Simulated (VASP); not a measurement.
# MgAl2C2 (P1) in VASP: notebook

Runs on MgAl2C2. Level: LDA. Tasks: single point.

Program: VASP 6.6.1. These are calculated values, not measurements. Logs are shortened: lines on timing, memory, paths and dates and some standing lists are left out, and cuts for length are marked.

## Step 1: The cell of the first run

The typed cell holds 5 atoms: a = 3.377 Å, b = 3.377 Å, c = 5.817 Å, α = 90.00°, β = 90.00°, γ = 120.00°.

## Step 2: Single point, LDA

The input, INCAR:

```
  PREC = Accurate
  ENCUT = 600
  EDIFF = 1E-6
  ISMEAR = 1
  SIGMA = 0.01
  LREAL = F
  LASPH = T
  NELM = 120
  ALGO = Normal
  ISIF = 2
  LWAVE = F
  LCHARG = T
  GGA = CA
  LELF = T
  LVHAR = T
  NBANDS = 16
  GGA_COMPAT = F
```

The input, KPOINTS:

```
regular mesh
0
Gamma
  4 4 2
```

The input, POSCAR:

```
MgAl2C2
1.0
    3.3770000000      0.0000000000      0.0000000000
   -1.6885000000      2.9245677900      0.0000000000
    0.0000000000      0.0000000000      5.8170000000
Mg Al C
1 2 2
Direct
   -0.0016877278     -0.0024100432     -0.0045042823
    0.3281800196      0.6714528953      0.3430597878
    0.6731689866      0.3304775191      0.6606185083
    0.3353729873      0.6661116898      0.7160203767
    0.6650118826      0.3344287801      0.2848311321
```

Potentials or basis: VASP PAW LDA potentials, release 64 (Mg, Al, C).

Launch:

```console
cat potpaw_LDA.64/Mg/POTCAR potpaw_LDA.64/Al/POTCAR potpaw_LDA.64/C/POTCAR > POTCAR
mpirun -np 1 vasp_std > vasp.out
```

OUTCAR:

```text
PREC = Accurate
   ENCUT = 600
   EDIFF = 1E-6
   ISMEAR = 1
   LREAL = F
   LASPH = T
   NELM = 120
   ISIF = 2
   GGA = CA

 ion  position               nearest neighbor table
   1  0.998  0.998  0.995-   4 2.53   4 2.54   4 2.54   5 2.57   5 2.58   5 2.58   3 2.74   3 2.76
                             3 2.77   2 2.79   2 2.82   2 2.82
   2  0.328  0.671  0.343-   5 1.97   5 1.97   5 2.00   4 2.17   3 2.66   3 2.67   3 2.73   1 2.79
                             1 2.82   1 2.82
   3  0.673  0.330  0.661-   4 1.96   4 1.97   4 2.00   5 2.19   2 2.66   2 2.67   2 2.73   1 2.74
                             1 2.76   1 2.77
   4  0.335  0.666  0.716-   3 1.96   3 1.97   3 2.00   2 2.17   1 2.53   1 2.54   1 2.54
   5  0.665  0.334  0.285-   2 1.97   2 1.97   2 2.00   3 2.19   1 2.57   1 2.58   1 2.58

  LATTYP: Found a hexagonal cell.
 ALAT       =     3.3770000000
 C/A-ratio  =     1.7225347942

  Lattice vectors:

 A1 = (   3.3770000000,   0.0000000000,   0.0000000000)
 A2 = (  -1.6885000000,   2.9245677900,   0.0000000000)
 A3 = (   0.0000000000,   0.0000000000,   5.8170000000)

Analysis of symmetry for initial positions (statically):
=====================================================================
 Subroutine PRICEL returns:
 Original cell was already a primitive cell.

 Routine SETGRP: Setting up the symmetry group for a
 hexagonal supercell.

 Subroutine GETGRP returns: Found  1 space group operations
 (whereof  1 operations were pure point group operations)
 out of a pool of 24 trial point group operations.

The static configuration has the point symmetry C_1 .

Analysis of symmetry for dynamics (positions and initial velocities):
=====================================================================
 Subroutine PRICEL returns:
 Original cell was already a primitive cell.

 Routine SETGRP: Setting up the symmetry group for a
 hexagonal supercell.

 Subroutine GETGRP returns: Found  1 space group operations
 (whereof  1 operations were pure point group operations)
 out of a pool of 24 trial point group operations.

The dynamic configuration has the point symmetry C_1 .

 Subroutine INISYM returns: Found  1 space group operations
 (whereof  1 operations are pure point group operations),
 and found     1 'primitive' translations

----------------------------------------------------------------------------------------

                                     Primitive cell

  volume of cell :      57.4502

  direct lattice vectors                    reciprocal lattice vectors
     3.377000000  0.000000000  0.000000000     0.296120817  0.170965433  0.000000000
    -1.688500000  2.924567790  0.000000000     0.000000000  0.341930867  0.000000000
     0.000000000  0.000000000  5.817000000     0.000000000  0.000000000  0.171909919

  length of vectors
     3.377000000  3.377000001  5.817000000     0.341930867  0.341930867  0.171909919

  position of ions in fractional coordinates (direct lattice)
     0.998312272  0.997589957  0.995495718
     0.328180020  0.671452895  0.343059788
     0.673168987  0.330477519  0.660618508
     0.335372987  0.666111690  0.716020377
     0.665011883  0.334428780  0.284831132

  ion indices of the primitive-cell ions
   primitive index   ion index
                 1           1
                 2           2
                 3           3
                 4           4
                 5           5

----------------------------------------------------------------------------------------

 KPOINTS: regular mesh

Automatic generation of k-mesh.
 Grid dimensions read from file:
 generate k-points for:    4    4    2

 Generating k-lattice:

  Cartesian coordinates                     Fractional coordinates (reciprocal lattice)
     0.074030204  0.042741358  0.000000000     0.250000000  0.000000000  0.000000000
     0.000000000  0.085482717  0.000000000     0.000000000  0.250000000  0.000000000
     0.000000000  0.000000000  0.085954960     0.000000000  0.000000000  0.500000000

  Length of vectors
     0.085482717  0.085482717  0.085954960

  Shift w.r.t. Gamma in fractional coordinates (k-lattice)
     0.000000000  0.000000000  0.000000000

 Subroutine IBZKPT returns following result:
 ===========================================

 Found     20 irreducible k-points:

 Following reciprocal coordinates:
            Coordinates               Weight
  0.000000  0.000000  0.000000      1.000000
  0.250000  0.000000  0.000000      2.000000
  0.000000  0.250000  0.000000      2.000000
 -0.250000  0.250000  0.000000      2.000000
  0.500000  0.000000  0.000000      1.000000
  0.000000  0.500000  0.000000      1.000000
[... 12 lines left out ...]
 -0.250000  0.500000  0.500000      2.000000
  0.500000  0.250000  0.500000      2.000000
   k-points           NKPTS =     20   k-points in BZ     NKDIM =     20   number of bands    NBANDS=     16
   number of dos      NEDOS =    301   number of ions     NIONS =      5
   total plane-waves  NPLWV =  37632
   dimension x,y,z NGX =    28 NGY =   28 NGZ =   48
   dimension x,y,z NGXF=    56 NGYF=   56 NGZF=   96
   ions per type =               1   2   2
   NGX,Y,Z   is equivalent  to a cutoff of  13.78, 13.78, 13.72 a.u.
   NGXF,Y,Z  is equivalent  to a cutoff of  27.57, 27.57, 27.44 a.u.
 SYSTEM =  unknown system
   PREC   = accura    normal or accurate (medium, high low for compatibility)
   ISTART =      0    job   : 0-new  1-cont  2-samecut
   ICHARG =      2    charge: 1-file 2-atom 10-const
   ISPIN  =      1    spin polarized calculation?
   LNONCOLLINEAR =      F non collinear calculations
   LSORBIT =      F    spin-orbit coupling
   LASPH  =      T    aspherical Exc in radial PAW
   ENCUT  =  600.0 eV  44.10 Ry    6.64 a.u.   6.74  6.74 11.62*2*pi/ulx,y,z
   NELM   =    120;   NELMIN=  2; NELMDL= -5     # of ELM steps
   EDIFF  = 0.1E-05   stopping-criterion for ELM
   LREAL  =      F    real-space projection
   EDIFFG = 0.1E-04   stopping-criterion for IOM
   NSW    =      0    number of steps for IOM
   IBRION =     -1    ionic relax: 0-MD 1-quasi-New 2-CG
   NFREE  =      0    steps in history (QN), initial steepest desc. (CG)
   ISIF   =      2    stress and relaxation
   ISYM   =      2    0-nonsym 1-usesym 2-fastsym
   POTIM  = 0.5000    time-step for ionic-motion
   TEBEG  =    0.0;   TEEND  =   0.0 temperature during run
   PSTRESS=    0.0 pullay stress
   NELECT =      16.0000    total number of electrons
   NUPDOWN=      -1.0000    fix difference up-down
   EMIN   =  10.00;   EMAX   =-10.00  energy-range for DOS
   EFERMI =   0.00;   METHOD = LEGACY
   ISMEAR =     1;   SIGMA  =   0.01  broadening in eV -4-tet -1-fermi 0-gaus
   EFERMI_NEDOS =   21; number of points for ismear=-14 and -15
   IALGO  =     38    algorithm
   IMIX   =      4    mixing-type and parameters
     AMIX     =   0.40;   BMIX     =  1.00
     AMIX_MAG =   1.60;   BMIX_MAG =  1.00
  volume/ion in A,a.u.               =      11.49        77.54
  Fermi-wavevector in a.u.,A,eV,Ry     =   1.069098  2.020302 15.551061  1.142971
  Thomas-Fermi vector in A             =   2.204767
   LORBIT       =      0    0 simple, 1 ext, 2 COOP (PROOUT), +10 PAW based schemes
   GGA     = CA    functional components
   LHFCALC =     F    Hartree Fock is set to
   AEXX    =    0.0000 exact exchange contribution
   IVDW    =     0    specifies the selected vdW correction
   LEPSILON=     F    determine dielectric tensor
   LRPA    =     F    only Hartree local field effects (RPA)
 non-spin polarized calculation
 Methfessel and Paxton  Order N= 1 SIGMA  =   0.01
  energy-cutoff  :      600.00
  volume of cell :       57.45
 maximum number of plane-waves:      1940
 NGX is ok and might be reduce to    28

 number of electron      16.0000000 magnetization

 Free energy of the ion-electron system (eV)
  ---------------------------------------------------
  ext. energy  EPLUGINS =         0.00000000
  ---------------------------------------------------
  free energy    TOTEN  =       -30.82829779 eV

  energy without entropy =      -30.82829779  energy(sigma->0) =      -30.82829779

 E-fermi :   6.4443     XC(G=0): -10.9431

 val. band max:        6.3825749887   @ k =   0.0000   0.0000   0.0000
 cond. band min:       8.4278428152   @ k =   0.5000   0.0000   0.5000
 fundamental gap:      2.0452678265
 Fermi energy:         6.4442702406

 k-point     1 :       0.0000    0.0000    0.0000
  band No.  band energies     occupation
      1      -6.6440      2.00000
      2      -4.0242      2.00000
      3       0.0881      2.00000
      4       5.3084      2.00000
      5       5.4090      2.00000
      6       6.2362      2.00000
[... 8 lines left out ...]
     15      14.5122      0.00000
     16      16.1476      0.00000

 k-point     2 :       0.2500    0.0000    0.0000
  band No.  band energies     occupation
      1      -5.7949      2.00000
      2      -3.4248      2.00000
      3       0.9957      2.00000
      4       2.2286      2.00000
      5       3.7923      2.00000
      6       4.5160      2.00000
[... 8 lines left out ...]
     15      15.3035      0.00000
     16      15.6935      0.00000

 k-point     3 :       0.0000    0.2500    0.0000
  band No.  band energies     occupation
      1      -5.7952      2.00000
      2      -3.4254      2.00000
      3       0.9953      2.00000
      4       2.2363      2.00000
      5       3.7955      2.00000
      6       4.5093      2.00000
[... 8 lines left out ...]
     15      15.3206      0.00000
     16      15.6785      0.00000

 k-point     4 :      -0.2500    0.2500    0.0000
  band No.  band energies     occupation
      1      -5.7980      2.00000
      2      -3.4280      2.00000
      3       0.9909      2.00000
      4       2.2887      2.00000
      5       3.8398      2.00000
      6       4.4519      2.00000
[... 8 lines left out ...]
     15      15.4035      0.00000
     16      15.6057      0.00000

 k-point     5 :       0.5000    0.0000    0.0000
  band No.  band energies     occupation
      1      -4.1053      2.00000
      2      -3.1504      2.00000
      3       0.2622      2.00000
      4       1.4205      2.00000
      5       2.9349      2.00000
      6       3.9217      2.00000
[... 8 lines left out ...]
     15      15.8834      0.00000
     16      16.2619      0.00000

 k-point     6 :       0.0000    0.5000    0.0000
  band No.  band energies     occupation
      1      -4.1069      2.00000
      2      -3.1522      2.00000
      3       0.2737      2.00000
      4       1.4201      2.00000
      5       2.9349      2.00000
      6       3.9158      2.00000
[... 8 lines left out ...]
     15      15.8636      0.00000
     16      16.2639      0.00000
[... 191 lines left out ...]
 k-point    17 :       0.5000    0.5000    0.5000
  band No.  band energies     occupation
      1      -3.9691      2.00000
      2      -3.2125      2.00000
      3       0.0002      2.00000
      4       0.5918      2.00000
      5       4.0457      2.00000
      6       4.7054      2.00000
[... 8 lines left out ...]
     15      15.8000      0.00000
     16      16.9772      0.00000

 k-point    18 :       0.2500    0.2500    0.5000
  band No.  band energies     occupation
      1      -4.1171      2.00000
      2      -3.1628      2.00000
      3       0.6625      2.00000
      4       1.3548      2.00000
      5       2.4857      2.00000
      6       3.3805      2.00000
[... 8 lines left out ...]
     15      15.1586      0.00000
     16      15.5037      0.00000

 k-point    19 :      -0.2500    0.5000    0.5000
  band No.  band energies     occupation
      1      -4.1269      2.00000
      2      -3.1651      2.00000
      3       0.7100      2.00000
      4       1.4044      2.00000
      5       2.4161      2.00000
      6       3.3456      2.00000
[... 8 lines left out ...]
     15      15.2258      0.00000
     16      15.5712      0.00000

 k-point    20 :       0.5000    0.2500    0.5000
  band No.  band energies     occupation
      1      -4.1261      2.00000
      2      -3.1645      2.00000
      3       0.7032      2.00000
      4       1.3997      2.00000
      5       2.4269      2.00000
      6       3.3469      2.00000
[... 8 lines left out ...]
     15      15.2211      0.00000
     16      15.5547      0.00000

------------------------ aborting loop because EDIFF is reached ----------------------------------------

  FORCE on cell =-STRESS in cart. coord.  units (eV):
  Direction    XX          YY          ZZ          XY          YZ          ZX
  --------------------------------------------------------------------------------------
  -------------------------------------------------------------------------------------
  Total       -0.8725699     -0.6167456     -1.3681415      0.2498988      0.0116873     -0.0536943
  in kB      -24.3343071    -17.1998566    -38.1548522      6.9692013      0.3259372     -1.4974320
  external PRESSURE =     -26.5630053 kB  Pullay stress =       0.0000000 kB

 VOLUME and BASIS-vectors are now :
 -----------------------------------------------------------------------------
  energy-cutoff  :      600.00
  volume of cell :       57.45
      direct lattice vectors                 reciprocal lattice vectors
     3.377000000  0.000000000  0.000000000     0.296120817  0.170965433  0.000000000
    -1.688500000  2.924567790  0.000000000     0.000000000  0.341930867  0.000000000
     0.000000000  0.000000000  5.817000000     0.000000000  0.000000000  0.171909919

 POSITION                                       TOTAL-FORCE (eV/Angst)
 -----------------------------------------------------------------------------------
      1.68687      2.91752      5.79080         0.012735      0.023749      0.329483
     -0.02548      1.96371      1.99558         0.379165     -0.214002      0.828799
      1.71528      0.96650      3.84282        -0.408208      0.130192     -1.317212
      0.00782      1.94809      4.16509         0.189805     -0.058520      1.198986
      1.68106      0.97806      1.65686        -0.173497      0.118580     -1.040056
 -----------------------------------------------------------------------------------
    total drift:                                0.000031     -0.000020      0.000216

  FREE ENERGIE OF THE ION-ELECTRON SYSTEM (eV)
  ---------------------------------------------------
  free  energy   TOTEN  =       -30.8282977900 eV

  energy  without entropy=      -30.8282977900  energy(sigma->0) =      -30.82829779
```

Wall time 20 s (1 thread of Intel Xeon 8259CL, shared host); peak memory 0.17 GiB.

What came out:

| Item | Value |
| --- | --- |
| Free energy | -30.8283 eV |
| Pressure | -2.7 GPa |
| Largest force | 1.385 eV/Å |
| Band gap on the k mesh | 2.05 eV (least direct gap 2.98 eV) |

Forces in eV/Å, atoms in the order of the input:
```
Mg   0.013  0.024  0.329
Al   0.379 -0.214  0.829
Al  -0.408  0.130 -1.317
C    0.190 -0.059  1.199
C   -0.173  0.119 -1.040
```

Stress tensor (GPa, compression positive):
```
-2.43  0.70 -0.15
 0.70 -1.72  0.03
-0.15  0.03 -3.82
```

Levels at points of the mesh, in eV from the valence-band top:
```
           k point  band 5  band 6  band 7  band 8  band 9  band 10  band 11  band 12
(0.00, 0.00, 0.00)   -0.97   -0.15   -0.13    0.00    3.28     4.87     6.68     6.73
(0.50, 0.00, 0.00)   -3.45   -2.46   -1.94   -0.86    2.12     4.24     4.72     6.91
(0.00, 0.50, 0.00)   -3.45   -2.47   -1.94   -0.86    2.12     4.24     4.72     6.90
(0.50, 0.50, 0.00)   -3.47   -2.52   -1.91   -0.93    2.10     4.22     4.76     6.94
(0.00, 0.00, 0.50)   -0.94   -0.84   -0.30   -0.19    4.62     5.60     5.76     6.64
(0.50, 0.00, 0.50)   -2.28   -1.68   -1.36   -1.18    2.05     3.36     4.04     4.73
(0.00, 0.50, 0.50)   -2.29   -1.68   -1.37   -1.18    2.05     3.37     4.03     4.73
(0.50, 0.50, 0.50)   -2.34   -1.68   -1.36   -1.25    2.08     3.41     3.99     4.74
```

Caveat: the k points lie up to 0.54 Å⁻¹ apart; forces of over 1 eV/Å act on the atoms, so gaps and moduli don't describe the material at rest.

## Step 3: Single point, LDA

The input, INCAR:

```
PREC = Accurate
ENCUT = 600
EDIFF = 1E-6
ISMEAR = 1
SIGMA = 0.01
LREAL = F
LASPH = T
NELM = 120
ALGO = Normal
ISIF = 2
LWAVE = F
LCHARG = F
NBANDS = 16
GGA_COMPAT = F
```

The input, KPOINTS:

```
Automatic mesh
0
Gamma
  4 4 2
```

The input, POSCAR:

```
MgAl2C2
1.0
    3.3770000000      0.0000000000      0.0000000000
   -1.6885000000      2.9245677900      0.0000000000
    0.0000000000      0.0000000000      5.8170000000
Mg Al C
1 2 2
Direct
   -0.0017636333     -0.0025511729     -0.0042826817
    0.3286141257      0.6709975318      0.3389635194
    0.6721782419      0.3305469281      0.6639975156
    0.3378398737      0.6659208298      0.7160958192
    0.6639490393      0.3357722481      0.2859184720
```

Potentials or basis: VASP PAW LDA potentials, release 64 (Mg, Al, C).

Launch:

```console
cat potpaw_LDA.64/Mg/POTCAR potpaw_LDA.64/Al/POTCAR potpaw_LDA.64/C/POTCAR > POTCAR
mpirun -np 1 vasp_std > vasp.out
```

It took 17 s on 1 thread of Intel Xeon 8259CL, shared host; peak memory 0.17 GiB.

The run converged. Its results:

```yaml
Free_energy: -30.7736 eV
Pressure: -2.5 GPa
Largest_force: 1.613 eV/Å
Band_gap_on_the_k_mesh: 2.03 eV (least direct gap 3.02 eV)
```

Forces in eV/Å, atoms in the order of the input:
```
Mg   0.011  0.025  0.292
Al   0.272 -0.145  1.194
Al  -0.236  0.126 -1.591
C    0.023 -0.056  1.274
C   -0.070  0.050 -1.170
```

Stress tensor (GPa, compression positive):
```
-1.98  0.09 -0.41
 0.09 -1.61  0.11
-0.41  0.11 -3.80
```

Levels at points of the mesh, in eV from the valence-band top:
| k point | band 5 | band 6 | band 7 | band 8 | band 9 | band 10 | band 11 | band 12 |
| --- | --- | --- | --- | --- | --- | --- | --- | --- |
| (0.00, 0.00, 0.00) | -1.03 | -0.17 | -0.14 | -0.04 | 3.20 | 4.82 | 6.65 | 6.73 |
| (0.50, 0.00, 0.00) | -3.49 | -2.49 | -1.92 | -0.92 | 2.10 | 4.14 | 4.64 | 6.86 |
| (0.00, 0.50, 0.00) | -3.48 | -2.49 | -1.94 | -0.92 | 2.10 | 4.14 | 4.66 | 6.83 |
| (0.50, 0.50, 0.00) | -3.47 | -2.52 | -1.96 | -0.96 | 2.10 | 4.14 | 4.74 | 6.85 |
| (0.00, 0.00, 0.50) | -0.93 | -0.88 | -0.34 | -0.26 | 4.58 | 5.57 | 5.69 | 6.63 |
| (0.50, 0.00, 0.50) | -2.30 | -1.71 | -1.38 | -1.24 | 2.04 | 3.28 | 3.97 | 4.69 |
| (0.00, 0.50, 0.50) | -2.30 | -1.69 | -1.38 | -1.23 | 2.03 | 3.28 | 3.96 | 4.69 |
| (0.50, 0.50, 0.50) | -2.33 | -1.66 | -1.37 | -1.29 | 2.03 | 3.31 | 3.92 | 4.68 |

Caveat: the k points lie up to 0.54 Å⁻¹ apart; forces of over 1 eV/Å act on the atoms, so gaps and moduli don't describe the material at rest. A k mesh can miss the band edges.

[end of part 1 of 2]
